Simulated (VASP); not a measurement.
# As (P6/mmm) in VASP: notebook

Runs on As. Level: PBE. Tasks: single point.

Program: VASP 6.6.1. These are calculated values, not measurements. Logs are shortened: lines on timing, memory, paths and dates and some standing lists are left out, and cuts for length are marked.

**1. The cell of the first run**

It takes space group P6/mmm (No. 191, hexagonal). Conventional cell: a = 4.851 Å, b = 4.851 Å, c = 2.828 Å, α = 90.00°, β = 90.00°, γ = 120.00°. As (site symmetry 6/mmm) has 14 As at 2.83 to 3.14 Å within 3.7 Å. As (site symmetry -6m2) has 11 As at 2.80 to 3.14 Å within 3.7 Å.

This isn't the form of As at room conditions, which is rhombohedral.

**2. Single point, PBE**

INCAR reads:

```
SYSTEM = As
PREC = Accurate ; ENCUT = 520
EDIFF = 1E-6 ; ISMEAR = -1
SIGMA = 0.1 ; LREAL = .FALSE.
LASPH = .TRUE. ; NELM = 60
ALGO = Normal ; ISIF = 2
LWAVE = .FALSE. ; LCHARG = .TRUE.
GGA = PE ; LELF = .TRUE.
LVHAR = .TRUE. ; NBANDS = 14
```

KPOINTS reads:

```
regular mesh
0
G
  8 8 11
  0 0 0
```

POSCAR reads:

```
As
1.0
    4.8510409662      0.0000000000      0.0000000000
   -2.4255204831      4.2011247116      0.0000000000
    0.0000000000      0.0000000000      2.8277301501
As
3
Direct
    1.0000000000      1.0000000000      0.0000000000
    0.3333333333      0.6666666667      0.5000000000
    0.6666666667      0.3333333333      0.5000000000
```

Potentials or basis: VASP PAW PBE potentials, release 64 (As).

On the command line:

```sh
$ cat potpaw_PBE.64/As/POTCAR > POTCAR
$ mpirun -np 1 vasp_std > vasp.out
```

OUTCAR:

```text
SYSTEM = As
   PREC = Accurate
   ENCUT = 520
   EDIFF = 1E-6
   ISMEAR = -1
   LREAL = .FALSE.
   LASPH = .TRUE.
   NELM = 60
   ISIF = 2
   GGA = PE

 ion  position               nearest neighbor table
   1  0.000  0.000  0.000-
   2  0.333  0.667  0.500-   3 2.80   3 2.80   3 2.80
   3  0.667  0.333  0.500-   2 2.80   2 2.80   2 2.80

  LATTYP: Found a hexagonal cell.
 ALAT       =     4.8510409662
 C/A-ratio  =     0.5829120327

  Lattice vectors:

 A1 = (   4.8510409662,   0.0000000000,   0.0000000000)
 A2 = (  -2.4255204831,   4.2011247116,   0.0000000000)
 A3 = (   0.0000000000,   0.0000000000,   2.8277301501)

Analysis of symmetry for initial positions (statically):
=====================================================================
 Subroutine PRICEL returns:
 Original cell was already a primitive cell.

 Routine SETGRP: Setting up the symmetry group for a
 hexagonal supercell.

 Subroutine GETGRP returns: Found 24 space group operations
 (whereof 24 operations were pure point group operations)
 out of a pool of 24 trial point group operations.

The static configuration has the point symmetry D_6h.

Analysis of symmetry for dynamics (positions and initial velocities):
=====================================================================
 Subroutine PRICEL returns:
 Original cell was already a primitive cell.

 Routine SETGRP: Setting up the symmetry group for a
 hexagonal supercell.

 Subroutine GETGRP returns: Found 24 space group operations
 (whereof 24 operations were pure point group operations)
 out of a pool of 24 trial point group operations.

The dynamic configuration has the point symmetry D_6h.

 Subroutine INISYM returns: Found 24 space group operations
 (whereof 24 operations are pure point group operations),
 and found     1 'primitive' translations

----------------------------------------------------------------------------------------

                                     Primitive cell

  volume of cell :      57.6287

  direct lattice vectors                    reciprocal lattice vectors
     4.851040966  0.000000000  0.000000000     0.206141322  0.119015748  0.000000000
    -2.425520483  4.201124712  0.000000000     0.000000000  0.238031496  0.000000000
     0.000000000  0.000000000  2.827730150     0.000000000  0.000000000  0.353640534

  length of vectors
     4.851040966  4.851040966  2.827730150     0.238031496  0.238031496  0.353640534

  position of ions in fractional coordinates (direct lattice)
     0.000000000  0.000000000  0.000000000
     0.333333333  0.666666667  0.500000000
     0.666666667  0.333333333  0.500000000

  ion indices of the primitive-cell ions
   primitive index   ion index
                 1           1
                 2           2
                 3           3

----------------------------------------------------------------------------------------

 KPOINTS: regular mesh

Automatic generation of k-mesh.
 Grid dimensions read from file:
 generate k-points for:    8    8   11

 Generating k-lattice:

  Cartesian coordinates                     Fractional coordinates (reciprocal lattice)
     0.025767665  0.014876969  0.000000000     0.125000000 -0.000000000  0.000000000
     0.000000000  0.029753937  0.000000000     0.000000000  0.125000000  0.000000000
     0.000000000  0.000000000  0.032149139     0.000000000  0.000000000  0.090909091

  Length of vectors
     0.029753937  0.029753937  0.032149139

  Shift w.r.t. Gamma in fractional coordinates (k-lattice)
     0.000000000  0.000000000  0.000000000

 Subroutine IBZKPT returns following result:
 ===========================================

 Found     60 irreducible k-points:

 Following reciprocal coordinates:
            Coordinates               Weight
  0.000000  0.000000  0.000000      1.000000
  0.125000  0.000000  0.000000      6.000000
  0.250000  0.000000  0.000000      6.000000
  0.375000  0.000000  0.000000      6.000000
  0.500000  0.000000  0.000000      3.000000
  0.125000  0.125000  0.000000      6.000000
[... 16 lines left out ...]
  0.250000  0.000000  0.181818     12.000000
  0.375000  0.000000  0.181818     12.000000
 [... further k-points ...]
   k-points           NKPTS =     60   k-points in BZ     NKDIM =     60   number of bands    NBANDS=     14
   number of dos      NEDOS =    301   number of ions     NIONS =      3
   total plane-waves  NPLWV =  31104
   dimension x,y,z NGX =    36 NGY =   36 NGZ =   24
   dimension x,y,z NGXF=    72 NGYF=   72 NGZF=   48
   ions per type =               3
   NGX,Y,Z   is equivalent  to a cutoff of  12.34, 12.34, 14.11 a.u.
   NGXF,Y,Z  is equivalent  to a cutoff of  24.67, 24.67, 28.22 a.u.
 SYSTEM =  As
   PREC   = accura    normal or accurate (medium, high low for compatibility)
   ISTART =      0    job   : 0-new  1-cont  2-samecut
   ICHARG =      2    charge: 1-file 2-atom 10-const
   ISPIN  =      1    spin polarized calculation?
   LNONCOLLINEAR =      F non collinear calculations
   LSORBIT =      F    spin-orbit coupling
   LASPH  =      T    aspherical Exc in radial PAW
   ENCUT  =  520.0 eV  38.22 Ry    6.18 a.u.   9.02  9.02  5.26*2*pi/ulx,y,z
   NELM   =     60;   NELMIN=  2; NELMDL= -5     # of ELM steps
   EDIFF  = 0.1E-05   stopping-criterion for ELM
   LREAL  =      F    real-space projection
[... 7 lines left out ...]
   TEBEG  =    0.0;   TEEND  =   0.0 temperature during run
   PSTRESS=    0.0 pullay stress
   NELECT =      15.0000    total number of electrons
   NUPDOWN=      -1.0000    fix difference up-down
   EMIN   =  10.00;   EMAX   =-10.00  energy-range for DOS
   EFERMI =   0.00;   METHOD = LEGACY
   ISMEAR =    -1;   SIGMA  =   0.10  broadening in eV -4-tet -1-fermi 0-gaus
   EFERMI_NEDOS =   21; number of points for ismear=-14 and -15
   IALGO  =     38    algorithm
   IMIX   =      4    mixing-type and parameters
     AMIX     =   0.40;   BMIX     =  1.00
     AMIX_MAG =   1.60;   BMIX_MAG =  1.00
  volume/ion in A,a.u.               =      19.21       129.63
  Fermi-wavevector in a.u.,A,eV,Ry     =   1.045263  1.975261 14.865394  1.092576
  Thomas-Fermi vector in A             =   2.180052
   LORBIT       =      0    0 simple, 1 ext, 2 COOP (PROOUT), +10 PAW based schemes
   GGA     = PE    functional components
   LHFCALC =     F    Hartree Fock is set to
   AEXX    =    0.0000 exact exchange contribution
   IVDW    =     0    specifies the selected vdW correction
   LEPSILON=     F    determine dielectric tensor
   LRPA    =     F    only Hartree local field effects (RPA)
 non-spin polarized calculation
  energy-cutoff  :      520.00
  volume of cell :       57.63
 maximum number of plane-waves:      1577
   NGX = 19   NGY = 19   NGZ = 11

 number of electron      14.9999997 magnetization

 Free energy of the ion-electron system (eV)
  ---------------------------------------------------
  ext. energy  EPLUGINS =         0.00000000
  ---------------------------------------------------
  free energy    TOTEN  =       -12.71726595 eV

  energy without entropy =      -12.66789754  energy(sigma->0) =      -12.69258175

 E-fermi :   6.3049     XC(G=0): -10.7236

 val. band max:        6.2206216077   @ k =   0.3750   0.1250   0.1818
 cond. band min:       6.3133318364   @ k =   0.3750   0.0000   0.1818
 fundamental gap:      0.0927102287
 Fermi energy:         6.3048901492

 k-point     1 :       0.0000    0.0000    0.0000
  band No.  band energies     occupation
      1      -8.6609      2.00000
      2      -3.4109      2.00000
      3      -3.2284      2.00000
      4       1.7457      2.00000
      5       1.7457      2.00000
      6       2.0384      2.00000
      7       2.0384      2.00000
      8       8.8353      0.00000
      9      11.9151      0.00000
     10      11.9151      0.00000
     11      12.8168      0.00000
     12      12.8414      0.00000
     13      13.5347      0.00000
     14      18.7528      0.00000

 k-point     2 :       0.1250    0.0000    0.0000
  band No.  band energies     occupation
      1      -8.5373      2.00000
      2      -3.6944      2.00000
      3      -3.5040      2.00000
      4       0.9858      2.00000
      5       1.4558      2.00000
      6       3.0355      2.00000
      7       3.3526      2.00000
      8       8.9497      0.00000
      9      11.0102      0.00000
     10      11.6200      0.00000
     11      12.6490      0.00000
     12      12.7111      0.00000
     13      13.6695      0.00000
     14      18.5304      0.00000

 k-point     3 :       0.2500    0.0000    0.0000
  band No.  band energies     occupation
      1      -8.1686      2.00000
      2      -4.6073      2.00000
      3      -3.8780      2.00000
      4       0.3440      2.00000
      5       2.1090      2.00000
      6       4.3808      2.00000
      7       5.3413      1.99987
      8       9.1228      0.00000
      9       9.2874      0.00000
     10      10.7020      0.00000
     11      12.1089      0.00000
     12      12.4795      0.00000
     13      14.0479      0.00000
     14      17.1851      0.00000
[... 324 lines left out ...]
 k-point    23 :       0.2500    0.0000    0.1818
  band No.  band energies     occupation
      1      -7.5959      2.00000
      2      -4.0874      2.00000
      3      -3.3828      2.00000
      4       0.9143      2.00000
      5       2.5492      2.00000
      6       4.8684      2.00000
      7       5.1048      1.99999
      8       6.1679      1.59475
      9       8.1430      0.00000
     10       8.9889      0.00000
     11       9.8811      0.00000
     12      10.4922      0.00000
     13      15.3512      0.00000
     14      15.9795      0.00000

 k-point    24 :       0.3750    0.0000    0.1818
  band No.  band energies     occupation
      1      -6.9939      2.00000
      2      -5.1640      2.00000
      3      -3.6364      2.00000
      4       0.5310      2.00000
      5       3.7046      2.00000
      6       5.9216      1.95760
      7       6.3133      0.95782
      8       6.6109      0.08957
      9       8.0649      0.00000
     10       8.5426      0.00000
     11       8.8785      0.00000
     12       9.3998      0.00000
     13      14.5764      0.00000
     14      15.5382      0.00000

 [... further k-points ...]

------------------------ aborting loop because EDIFF is reached ----------------------------------------

  FORCE on cell =-STRESS in cart. coord.  units (eV):
  Direction    XX          YY          ZZ          XY          YZ          ZX
  --------------------------------------------------------------------------------------
  -------------------------------------------------------------------------------------
  Total        0.0297867      0.0297867      0.0315805      0.0000000      0.0000000      0.0000000
  in kB        0.8281221      0.8281221      0.8779934      0.0000000      0.0000000      0.0000000
  external PRESSURE =       0.8447459 kB  Pullay stress =       0.0000000 kB

 VOLUME and BASIS-vectors are now :
 -----------------------------------------------------------------------------
  energy-cutoff  :      520.00
  volume of cell :       57.63
      direct lattice vectors                 reciprocal lattice vectors
     4.851040966  0.000000000  0.000000000     0.206141322  0.119015748  0.000000000
    -2.425520483  4.201124712  0.000000000     0.000000000  0.238031496  0.000000000
     0.000000000  0.000000000  2.827730150     0.000000000  0.000000000  0.353640534

 POSITION                                       TOTAL-FORCE (eV/Angst)
 -----------------------------------------------------------------------------------
      0.00000      0.00000      0.00000        -0.000000     -0.000000      0.000000
     -0.00000      2.80075      1.41387        -0.000000      0.000000      0.000000
      2.42552      1.40037      1.41387         0.000000      0.000000      0.000000
 -----------------------------------------------------------------------------------
    total drift:                                0.000000      0.000000     -0.000000

  FREE ENERGIE OF THE ION-ELECTRON SYSTEM (eV)
  ---------------------------------------------------
  free  energy   TOTEN  =       -12.7172659473 eV

  energy  without entropy=      -12.6678975448  energy(sigma->0) =      -12.69258175
```

It took 12 s on 1 thread of Intel Xeon 6975P-C (Granite Rapids), shared host; peak memory 0.19 GiB.

Results:

```
Free energy            : -12.7173 eV
Pressure               : 0.1 GPa
Band gap on the k mesh : zero (an odd number of electrons rules out a gap without spin polarisation)
```

Levels at points of the mesh, in eV from the Fermi level:
| k point | band 5 | band 6 | band 7 | band 8 | band 9 | band 10 |
| --- | --- | --- | --- | --- | --- | --- |
| (0.00, 0.00, 0.00) | -4.56 | -4.27 | -4.27 | 2.53 | 5.61 | 5.61 |
| (0.50, 0.00, 0.00) | -1.32 | -1.07 | 1.07 | 1.50 | 2.33 | 4.22 |

Caveat: an odd number of electrons without spin polarisation forces a metal; a magnetic or distorted state may lie lower.

**3. Single point, PBE (16.90 Å³/atom)**

This run uses another cell than the first one, of 16.90 Å³/atom.

INCAR reads:

```
  PREC = Accurate
  ENCUT = 520
  EDIFF = 1E-6
  ISMEAR = -1
  SIGMA = 0.1
  LREAL = F
  LASPH = T
  NELM = 60
  ALGO = Normal
  ISIF = 2
  LWAVE = F
  LCHARG = T
  GGA = PE
  LELF = T
  LVHAR = T
  NBANDS = 14
```

KPOINTS reads:

```
regular mesh
0
Gamma
  10 10 15
```

POSCAR reads:

```
As
1.0
    4.6486748026      0.0000000000      0.0000000000
   -2.3243374013      4.0258704730      0.0000000000
    0.0000000000      0.0000000000      2.7097684783
As
3
Direct
    1.0000000000      1.0000000000      0.0000000000
    0.3333333333      0.6666666667      0.5000000000
    0.6666666667      0.3333333333      0.5000000000
```

Potentials or basis: VASP PAW PBE potentials, release 64 (As).

On the command line:

```sh
$ cat potpaw_PBE.64/As/POTCAR > POTCAR
$ mpirun -np 1 vasp_std > vasp.out
```

It took 17 s on 1 thread of Intel Xeon 6975P-C (Granite Rapids), shared host; peak memory 0.21 GiB.

Results (log left out):

| Property | Result |
| --- | --- |
| Free energy | -12.4301 eV |
| Pressure | 14.1 GPa |
| Band gap on the k mesh | zero (an odd number of electrons rules out a gap without spin polarisation) |

Stress tensor (GPa, compression positive):
```
14.50  0.00  0.00
 0.00 14.50  0.00
 0.00  0.00 13.45
```

Levels at points of the mesh, in eV from the Fermi level:
| k point | band 6 | band 7 | band 8 | band 9 | band 10 | band 11 |
| --- | --- | --- | --- | --- | --- | --- |
| (0.00, 0.00, 0.00) | -5.03 | -5.03 | 2.83 | 6.64 | 6.64 | 7.38 |
| (0.50, 0.00, 0.00) | -0.99 | 1.06 | 1.47 | 2.67 | 4.81 | 4.85 |

Caveat: the cell stands under pressure; an odd number of electrons without spin polarisation forces a metal; a magnetic or distorted state may lie lower.

**4. Single point, PBE (17.67 Å³/atom)**

This run uses another cell than the first one, of 17.67 Å³/atom.

INCAR reads:

```
ALGO = Normal
EDIFF = 1E-7
ENCUT = 520
GGA = PE
ISIF = 2
ISMEAR = -1
LASPH = T
LCHARG = F
LREAL = F
LWAVE = F
NBANDS = 14
NELM = 100
PREC = Accurate
SIGMA = 0.1
```

KPOINTS reads:

```
k-points
0
Gamma
  10 10 15
```

POSCAR reads:

```
As
1.0
    4.7180682393      0.0000000000      0.0000000000
   -2.3590341196      4.0859669520      0.0000000000
    0.0000000000      0.0000000000      2.7502187476
As
3
Direct
    1.0000000000      1.0000000000      0.0000000000
    0.3333333333      0.6666666667      0.5000000000
    0.6666666667      0.3333333333      0.5000000000
```

Potentials or basis: VASP PAW PBE potentials, release 64 (As).

On the command line:

```sh
$ cat potpaw_PBE.64/As/POTCAR > POTCAR
$ mpirun -np 1 vasp_std > vasp.out
```

OUTCAR:

```text
EDIFF = 1E-7
   ENCUT = 520
   GGA = PE
   ISIF = 2
   ISMEAR = -1
   LASPH = T
   LREAL = F
   NELM = 100
   PREC = Accurate

 ion  position               nearest neighbor table
   1  0.000  0.000  0.000-
   2  0.333  0.667  0.500-   3 2.72   3 2.72   3 2.72
   3  0.667  0.333  0.500-   2 2.72   2 2.72   2 2.72

  LATTYP: Found a hexagonal cell.
 ALAT       =     4.7180682393
 C/A-ratio  =     0.5829120327

[... 598 lines left out ...]

------------------------ aborting loop because EDIFF is reached ----------------------------------------

  FORCE on cell =-STRESS in cart. coord.  units (eV):
  Direction    XX          YY          ZZ          XY          YZ          ZX
  --------------------------------------------------------------------------------------
  -------------------------------------------------------------------------------------
  Total        2.9070947      2.9070947      2.5957617      0.0000000      0.0000000      0.0000000
  in kB       87.8503429     87.8503429     78.4420798      0.0000000      0.0000000      0.0000000
  external PRESSURE =      84.7142552 kB  Pullay stress =       0.0000000 kB

 VOLUME and BASIS-vectors are now :
 -----------------------------------------------------------------------------
  energy-cutoff  :      520.00
  volume of cell :       53.02
      direct lattice vectors                 reciprocal lattice vectors
     4.718068239  0.000000000  0.000000000     0.211951152  0.122370055  0.000000000
    -2.359034120  4.085966952  0.000000000     0.000000000  0.244740110  0.000000000
     0.000000000  0.000000000  2.750218748     0.000000000  0.000000000  0.363607441

 POSITION                                       TOTAL-FORCE (eV/Angst)
 -----------------------------------------------------------------------------------
      0.00000      0.00000      0.00000        -0.000000      0.000000     -0.000000
     -0.00000      2.72398      1.37511         0.000000      0.000000      0.000000
      2.35903      1.36199      1.37511        -0.000000      0.000000     -0.000000
 -----------------------------------------------------------------------------------
    total drift:                               -0.000000      0.000000     -0.000000

  FREE ENERGIE OF THE ION-ELECTRON SYSTEM (eV)
  ---------------------------------------------------
  free  energy   TOTEN  =       -12.5912696687 eV

  energy  without entropy=      -12.5420910635  energy(sigma->0) =      -12.56668037
```

stdout:

```text
POSCAR found type information on POSCAR As
 POSCAR found :  1 types and       3 ions
 scaLAPACK will be used
 LDA part: xc-table for (Slater+PW92), standard interpolation
 POSCAR, INCAR and KPOINTS ok, starting setup
 FFT: planning ... GRIDC
 FFT: planning ... GRID_SOFT
 FFT: planning ... GRID
 WAVECAR not read
 entering main loop
```

Run time: 20 s. Hardware: 1 thread of Intel Xeon 6975P-C (Granite Rapids), shared host; peak memory 0.2 GiB.

What came out:

| Item | Value |
| --- | --- |
| Free energy | -12.5913 eV |
| Pressure | 8.5 GPa |
| Band gap on the k mesh | zero (an odd number of electrons rules out a gap without spin polarisation) |

Caveat: the cell stands under pressure; an odd number of electrons without spin polarisation forces a metal; a magnetic or distorted state may lie lower.

**5. Summary**

| cell | k mesh | gap on the mesh (eV) | pressure (GPa) |
| --- | --- | --- | --- |
| a = 4.851, b = 4.851, c = 2.828 Å, angles 90.0, 90.0, 120.0°, 3 atoms | 8 × 8 × 11 | none | 0.1 |
| a = 4.649, b = 4.649, c = 2.710 Å, angles 90.0, 90.0, 120.0°, 3 atoms | 10 × 10 × 15 | none | 14.1 |
| a = 4.718, b = 4.718, c = 2.750 Å, angles 90.0, 90.0, 120.0°, 3 atoms | 10 × 10 × 15 | none | 8.5 |

Alike in all rows: task single point; level PBE; potentials or basis VASP PAW PBE potentials, release 64 (As); no spin polarisation; cutoff (eV) 520; smearing fermi-dirac 0.1 eV.

Caveats: an odd number of electrons without spin polarisation forces a metal; a magnetic or distorted state may lie lower; the cell stands under pressure (at least some runs).

Absolute energies hang on the potentials; compare differences alone.

The gap in the log of VASP goes by the Fermi energy; the results here count the filled bands.